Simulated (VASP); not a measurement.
# Ti (Im-3m) in VASP: a series of runs

Runs on Ti. Level: PBE. Tasks: single point.

Program: VASP 6.6.1. These are calculated values, not measurements. Logs are shortened: lines on timing, memory, paths and dates and some standing lists are left out, and cuts for length are marked.

## 1. The cell of the first run

The structure is cubic, space group Im-3m (No. 229). The conventional cell has a = 3.255 Å, b = 3.255 Å, c = 3.255 Å, α = 90.00°, β = 90.00°, γ = 90.00°. Ti (site symmetry m-3m) has 14 Ti at 2.82 to 3.26 Å within 3.7 Å.

This isn't the form of Ti at room conditions, which is hcp.

## 2. Single point, PBE, collinear spin (17.25 Å³/atom)

INCAR reads:

```
SYSTEM = Ti
PREC = Accurate
ENCUT = 520
EDIFF = 1E-6
ISMEAR = 0
SIGMA = 0.15
LREAL = .False.
LASPH = .True.
NELM = 150
ALGO = Normal
ISIF = 2
LWAVE = .False.
LCHARG = .True.
ISPIN = 2
MAGMOM = 0.9
LORBIT = 11
NUPDOWN = 0.9
LMAXMIX = 4
GGA = PE
LELF = .True.
LVHAR = .True.
NBANDS = 16
```

KPOINTS reads:

```
Automatic mesh
0
Gamma
  22 22 22
  0 0 0
```

POSCAR reads:

```
Ti
1.0
   -1.6277389706      1.6277389706      1.6277389706
    1.6277389706     -1.6277389706      1.6277389706
    1.6277389706      1.6277389706     -1.6277389706
Ti
1
Direct
    0.0000000000      0.0000000000      0.0000000000
```

Potentials or basis: VASP PAW PBE potentials, release 64 (Ti_sv).

Launch:

```bash
> cat potpaw_PBE.64/Ti_sv/POTCAR > POTCAR
> mpirun -np 1 vasp_std > vasp.out
```

OUTCAR:

```text
SYSTEM = Ti
   PREC = Accurate
   ENCUT = 520
   EDIFF = 1E-6
   ISMEAR = 0
   LREAL = .False.
   LASPH = .True.
   NELM = 150
   ISIF = 2
   ISPIN = 2
   LORBIT = 11
   NUPDOWN = 0.9
   GGA = PE

 ion  position               nearest neighbor table
   1  0.000  0.000  0.000-

  LATTYP: Found a body centered cubic cell.
 ALAT       =     3.2554779412

  Lattice vectors:

 A1 = (  -1.6277389706,   1.6277389706,   1.6277389706)
 A2 = (   1.6277389706,  -1.6277389706,   1.6277389706)
 A3 = (   1.6277389706,   1.6277389706,  -1.6277389706)

Analysis of symmetry for initial positions (statically):
=====================================================================
 Subroutine PRICEL returns:
 Original cell was already a primitive cell.

 Routine SETGRP: Setting up the symmetry group for a
 body centered cubic supercell.

 Subroutine GETGRP returns: Found 48 space group operations
 (whereof 48 operations were pure point group operations)
 out of a pool of 48 trial point group operations.

The static configuration has the point symmetry O_h .

Analysis of symmetry for dynamics (positions and initial velocities):
=====================================================================
 Subroutine PRICEL returns:
 Original cell was already a primitive cell.

 Routine SETGRP: Setting up the symmetry group for a
 body centered cubic supercell.

 Subroutine GETGRP returns: Found 48 space group operations
 (whereof 48 operations were pure point group operations)
 out of a pool of 48 trial point group operations.

The dynamic configuration has the point symmetry O_h .

Analysis of structural, dynamic, and magnetic symmetry:
=====================================================================
 Subroutine PRICEL returns:
 Original cell was already a primitive cell.

 Routine SETGRP: Setting up the symmetry group for a
 body centered cubic supercell.

 Subroutine GETGRP returns: Found 48 space group operations
 (whereof 48 operations were pure point group operations)
 out of a pool of 48 trial point group operations.

The overall configuration has the point symmetry O_h .

 Subroutine INISYM returns: Found 48 space group operations
 (whereof 48 operations are pure point group operations),
 and found     1 'primitive' translations

----------------------------------------------------------------------------------------

                                     Primitive cell

  volume of cell :      17.2510

  direct lattice vectors                    reciprocal lattice vectors
    -1.627738971  1.627738971  1.627738971     0.000000000  0.307174559  0.307174559
     1.627738971 -1.627738971  1.627738971     0.307174559  0.000000000  0.307174559
     1.627738971  1.627738971 -1.627738971     0.307174559  0.307174559  0.000000000

  length of vectors
     2.819326599  2.819326599  2.819326599     0.434410427  0.434410427  0.434410427

  position of ions in fractional coordinates (direct lattice)
     0.000000000  0.000000000  0.000000000

  ion indices of the primitive-cell ions
   primitive index   ion index
                 1           1

----------------------------------------------------------------------------------------

 KPOINTS: Automatic mesh

Automatic generation of k-mesh.
 Grid dimensions read from file:
 generate k-points for:   22   22   22

 Generating k-lattice:

  Cartesian coordinates                     Fractional coordinates (reciprocal lattice)
     0.000000000  0.013962480  0.013962480     0.045454545  0.000000000  0.000000000
     0.013962480  0.000000000  0.013962480     0.000000000  0.045454545  0.000000000
     0.013962480  0.013962480  0.000000000     0.000000000  0.000000000  0.045454545

  Length of vectors
     0.019745928  0.019745928  0.019745928

  Shift w.r.t. Gamma in fractional coordinates (k-lattice)
     0.000000000  0.000000000  0.000000000

 Subroutine IBZKPT returns following result:
 ===========================================

 Found    328 irreducible k-points:

 Following reciprocal coordinates:
            Coordinates               Weight
  0.000000  0.000000  0.000000      1.000000
  0.045455  0.000000  0.000000     12.000000
  0.090909  0.000000  0.000000     12.000000
  0.136364  0.000000  0.000000     12.000000
  0.181818  0.000000  0.000000     12.000000
  0.227273  0.000000  0.000000     12.000000
[... 16 lines left out ...]
  0.090909  0.090909  0.000000     24.000000
  0.136364  0.090909 -0.000000     48.000000
 [... further k-points ...]
   k-points           NKPTS =    328   k-points in BZ     NKDIM =    328   number of bands    NBANDS=     16
   number of dos      NEDOS =    301   number of ions     NIONS =      1
   total plane-waves  NPLWV =  13824
   dimension x,y,z NGX =    24 NGY =   24 NGZ =   24
   dimension x,y,z NGXF=    48 NGYF=   48 NGZF=   48
   ions per type =               1
   NGX,Y,Z   is equivalent  to a cutoff of  14.15, 14.15, 14.15 a.u.
   NGXF,Y,Z  is equivalent  to a cutoff of  28.30, 28.30, 28.30 a.u.
 SYSTEM =  Ti
   PREC   = accura    normal or accurate (medium, high low for compatibility)
   ISTART =      0    job   : 0-new  1-cont  2-samecut
   ICHARG =      2    charge: 1-file 2-atom 10-const
   ISPIN  =      2    spin polarized calculation?
   LNONCOLLINEAR =      F non collinear calculations
   LSORBIT =      F    spin-orbit coupling
   LASPH  =      T    aspherical Exc in radial PAW
   ENCUT  =  520.0 eV  38.22 Ry    6.18 a.u.   5.24  5.24  5.24*2*pi/ulx,y,z
   NELM   =    150;   NELMIN=  2; NELMDL= -5     # of ELM steps
   EDIFF  = 0.1E-05   stopping-criterion for ELM
   LREAL  =      F    real-space projection
   EDIFFG = 0.1E-04   stopping-criterion for IOM
   NSW    =      0    number of steps for IOM
   IBRION =     -1    ionic relax: 0-MD 1-quasi-New 2-CG
   NFREE  =      0    steps in history (QN), initial steepest desc. (CG)
   ISIF   =      2    stress and relaxation
   ISYM   =      2    0-nonsym 1-usesym 2-fastsym
   POTIM  = 0.5000    time-step for ionic-motion
   TEBEG  =    0.0;   TEEND  =   0.0 temperature during run
   PSTRESS=    0.0 pullay stress
   NELECT =      12.0000    total number of electrons
   NUPDOWN=       0.9000    fix difference up-down
   EMIN   =  10.00;   EMAX   =-10.00  energy-range for DOS
   EFERMI =   0.00;   METHOD = LEGACY
   ISMEAR =     0;   SIGMA  =   0.15  broadening in eV -4-tet -1-fermi 0-gaus
   EFERMI_NEDOS =   21; number of points for ismear=-14 and -15
   IALGO  =     38    algorithm
   IMIX   =      4    mixing-type and parameters
     AMIX     =   0.40;   BMIX     =  1.00
     AMIX_MAG =   1.60;   BMIX_MAG =  1.00
  volume/ion in A,a.u.               =      17.25       116.42
  Fermi-wavevector in a.u.,A,eV,Ry     =   1.450543  2.741128 28.627662  2.104074
  Thomas-Fermi vector in A             =   2.568143
   LORBIT       =     11    0 simple, 1 ext, 2 COOP (PROOUT), +10 PAW based schemes
   GGA     = PE    functional components
   LHFCALC =     F    Hartree Fock is set to
   AEXX    =    0.0000 exact exchange contribution
   IVDW    =     0    specifies the selected vdW correction
   LEPSILON=     F    determine dielectric tensor
   LRPA    =     F    only Hartree local field effects (RPA)
 spin polarized calculation
 Gauss-broadening in eV      SIGMA  =   0.15
  energy-cutoff  :      520.00
  volume of cell :       17.25
 maximum number of plane-waves:       476
 NGX is ok and might be reduce to    24

 number of electron      11.9999997 magnetization       0.9000000

 Free energy of the ion-electron system (eV)
  ---------------------------------------------------
  ext. energy  EPLUGINS =         0.00000000
  ---------------------------------------------------
  free energy    TOTEN  =        -7.71660861 eV

  energy without entropy =       -7.69166293  energy(sigma->0) =       -7.70413577

 E-fermi :   8.1362     XC(G=0): -11.5090

 val. band max:        8.2259726185   @ k =  -0.1818   0.2727   0.0455
 cond. band min:       8.1362452233   @ k =   0.3182   0.2727   0.0909
 fundamental gap:     -0.0897273952
 Fermi energy:         8.2279497151

 spin component 1

 k-point     1 :       0.0000    0.0000    0.0000
  band No.  band energies     occupation
      1     -48.6186      1.00000
      2     -24.4672      1.00000
      3     -24.4672      1.00000
      4     -24.4672      1.00000
      5       1.8777      1.00000
      6       8.7951      0.00000
[... 8 lines left out ...]
     15      31.4608      0.00000
     16      34.9040      0.00000
[... 419 lines left out ...]
 k-point    24 :       0.1364    0.0909   -0.0000
  band No.  band energies     occupation
      1     -48.5727      1.00000
      2     -24.7059      1.00000
      3     -24.5291      1.00000
      4     -24.4855      1.00000
      5       3.1444      1.00000
      6       8.3262      0.17725
[... 8 lines left out ...]
     15      30.0966      0.00000
     16      32.2208      0.00000

 [... further k-points ...]

 spin component 2

 k-point     1 :       0.0000    0.0000    0.0000
  band No.  band energies     occupation
      1     -48.0597      1.00000
      2     -23.9100      1.00000
      3     -23.9100      1.00000
      4     -23.9100      1.00000
      5       2.5317      1.00000
      6       9.5580      0.00000
[... 8 lines left out ...]
     15      31.8581      0.00000
     16      35.6393      0.00000
[... 419 lines left out ...]
 k-point    24 :       0.1364    0.0909   -0.0000
  band No.  band energies     occupation
      1     -48.0144      1.00000
      2     -24.1452      1.00000
      3     -23.9707      1.00000
      4     -23.9282      1.00000
      5       3.7970      1.00000
      6       9.0785      0.00000
[... 8 lines left out ...]
     15      30.6285      0.00000
     16      32.9429      0.00000

 [... further k-points ...]

------------------------ aborting loop because EDIFF is reached ----------------------------------------

  FORCE on cell =-STRESS in cart. coord.  units (eV):
  Direction    XX          YY          ZZ          XY          YZ          ZX
  --------------------------------------------------------------------------------------
  -------------------------------------------------------------------------------------
  Total        0.1856307      0.1856307      0.1856307     -0.0000000      0.0000000      0.0000000
  in kB       17.2403522     17.2403522     17.2403522     -0.0000000      0.0000000      0.0000000
  external PRESSURE =      17.2403522 kB  Pullay stress =       0.0000000 kB

 VOLUME and BASIS-vectors are now :
 -----------------------------------------------------------------------------
  energy-cutoff  :      520.00
  volume of cell :       17.25
      direct lattice vectors                 reciprocal lattice vectors
    -1.627738971  1.627738971  1.627738971     0.000000000  0.307174559  0.307174559
     1.627738971 -1.627738971  1.627738971     0.307174559  0.000000000  0.307174559
     1.627738971  1.627738971 -1.627738971     0.307174559  0.307174559  0.000000000

 POSITION                                       TOTAL-FORCE (eV/Angst)
 -----------------------------------------------------------------------------------
      0.00000      0.00000      0.00000         0.000000      0.000000      0.000000
 -----------------------------------------------------------------------------------
    total drift:                                0.000000      0.000000      0.000000

  FREE ENERGIE OF THE ION-ELECTRON SYSTEM (eV)
  ---------------------------------------------------
  free  energy   TOTEN  =        -7.7166086128 eV

  energy  without entropy=       -7.6916629279  energy(sigma->0) =       -7.70413577

 total charge

# of ion       s       p       d       tot
------------------------------------------
    1        2.245   6.117   1.910  10.272

 magnetization (x)

# of ion       s       p       d       tot
------------------------------------------
    1        0.005   0.051   0.576   0.632
```

It took 54 s on 1 thread of Intel Xeon 6975P-C (Granite Rapids), shared host; peak memory 0.25 GiB.

Results:

| Item | Value |
| --- | --- |
| Free energy | -7.7166 eV |
| Pressure | 1.7 GPa |
| Net moment | 0.90 μB per cell |
| Site moments | Ti +0.63 μB |
| Valence electrons inside the program's atomic spheres | Ti 10.27 |

Caveat: the total moment is fixed, so each spin has its own Fermi level and the state may be an excited one.

## 3. Single point, PBE, collinear spin (17.25 Å³/atom)

INCAR reads:

```
PREC     = Accurate       # precision mode
ENCUT    = 520            # plane-wave cutoff, eV
EDIFF    = 1E-6           # SCF threshold, eV
ISMEAR   = 0              # smearing method
SIGMA    = 0.15           # smearing width, eV
LREAL    = F              # projectors in reciprocal space
LASPH    = T              # aspherical terms in the spheres
NELM     = 150            # most SCF steps
ALGO     = Fast           # electronic algorithm
ISIF     = 2              # what is computed and relaxed
LWAVE    = F              # write WAVECAR
LCHARG   = F              # write CHGCAR
ISPIN    = 2              # spin polarisation
MAGMOM   = 0.1            # initial moments
LORBIT   = 11             # projections on sites
NUPDOWN  = 0.1            # fixed moment
LMAXMIX  = 4              # l up to which the mixer works
GGA      = PE             # functional
NBANDS   = 16             # bands
```

KPOINTS reads:

```
regular mesh
0
Gamma
  22 22 22
```

POSCAR is that of step 2.

Potentials or basis: VASP PAW PBE potentials, release 64 (Ti_sv).

Launch:

```bash
> cat potpaw_PBE.64/Ti_sv/POTCAR > POTCAR
> mpirun -np 1 vasp_std > vasp.out
```

OUTCAR:

```text
PREC = Accurate
   ENCUT = 520
   EDIFF = 1E-6
   ISMEAR = 0
   LREAL = F
   LASPH = T
   NELM = 150
   ISIF = 2
   ISPIN = 2
   LORBIT = 11
   NUPDOWN = 0.1
   GGA = PE

 ion  position               nearest neighbor table
   1  0.000  0.000  0.000-

  LATTYP: Found a body centered cubic cell.
 ALAT       =     3.2554779412

  Lattice vectors:

 A1 = (  -1.6277389706,   1.6277389706,   1.6277389706)
 A2 = (   1.6277389706,  -1.6277389706,   1.6277389706)
 A3 = (   1.6277389706,   1.6277389706,  -1.6277389706)

Analysis of symmetry for initial positions (statically):
=====================================================================
 Subroutine PRICEL returns:
 Original cell was already a primitive cell.

 Routine SETGRP: Setting up the symmetry group for a
 body centered cubic supercell.

 Subroutine GETGRP returns: Found 48 space group operations
 (whereof 48 operations were pure point group operations)
 out of a pool of 48 trial point group operations.

The static configuration has the point symmetry O_h .

Analysis of symmetry for dynamics (positions and initial velocities):
[... 639 lines left out ...]

 spin component 2

 k-point     1 :       0.0000    0.0000    0.0000
  band No.  band energies     occupation
      1     -48.3295      1.00000
      2     -24.1783      1.00000
      3     -24.1783      1.00000
      4     -24.1783      1.00000
      5       2.2253      1.00000
      6       9.1940      0.00000
[... 435 lines left out ...]
      5       3.4909      1.00000
      6       8.7205      0.00000
[... 8 lines left out ...]
     15      30.3836      0.00000
     16      32.6130      0.00000

 [... further k-points ...]

------------------------ aborting loop because EDIFF is reached ----------------------------------------

  FORCE on cell =-STRESS in cart. coord.  units (eV):
  Direction    XX          YY          ZZ          XY          YZ          ZX
  --------------------------------------------------------------------------------------
  -------------------------------------------------------------------------------------
  Total       -0.0182469     -0.0182469     -0.0182469      0.0000000      0.0000000      0.0000000
  in kB       -1.6946681     -1.6946681     -1.6946681      0.0000000      0.0000000      0.0000000
  external PRESSURE =      -1.6946681 kB  Pullay stress =       0.0000000 kB

 VOLUME and BASIS-vectors are now :
 -----------------------------------------------------------------------------
  energy-cutoff  :      520.00
  volume of cell :       17.25
      direct lattice vectors                 reciprocal lattice vectors
    -1.627738971  1.627738971  1.627738971     0.000000000  0.307174559  0.307174559
     1.627738971 -1.627738971  1.627738971     0.307174559  0.000000000  0.307174559
     1.627738971  1.627738971 -1.627738971     0.307174559  0.307174559  0.000000000

 POSITION                                       TOTAL-FORCE (eV/Angst)
 -----------------------------------------------------------------------------------
      0.00000      0.00000      0.00000        -0.000000     -0.000000      0.000000
 -----------------------------------------------------------------------------------
    total drift:                                0.000000      0.000000      0.000000

  FREE ENERGIE OF THE ION-ELECTRON SYSTEM (eV)
  ---------------------------------------------------
  free  energy   TOTEN  =        -7.7372578395 eV

  energy  without entropy=       -7.7112984466  energy(sigma->0) =       -7.72427814

 total charge

# of ion       s       p       d       tot
------------------------------------------
    1        2.244   6.112   1.916  10.272

 magnetization (x)

# of ion       s       p       d       tot
------------------------------------------
    1        0.001   0.006   0.063   0.070
```

Wall time 72 s (1 thread of Intel Xeon 6975P-C (Granite Rapids), shared host); peak memory 0.25 GiB.

What came out:

- Free energy: -7.7373 eV
- Pressure: -0.2 GPa
- Net moment: 0.10 μB per cell
- Site moments: Ti +0.07 μB
- Valence electrons inside the program's atomic spheres: Ti 10.27

Caveat: the total moment is fixed, so each spin has its own Fermi level and the state may be an excited one.

(Continued in part 2 of 2.)
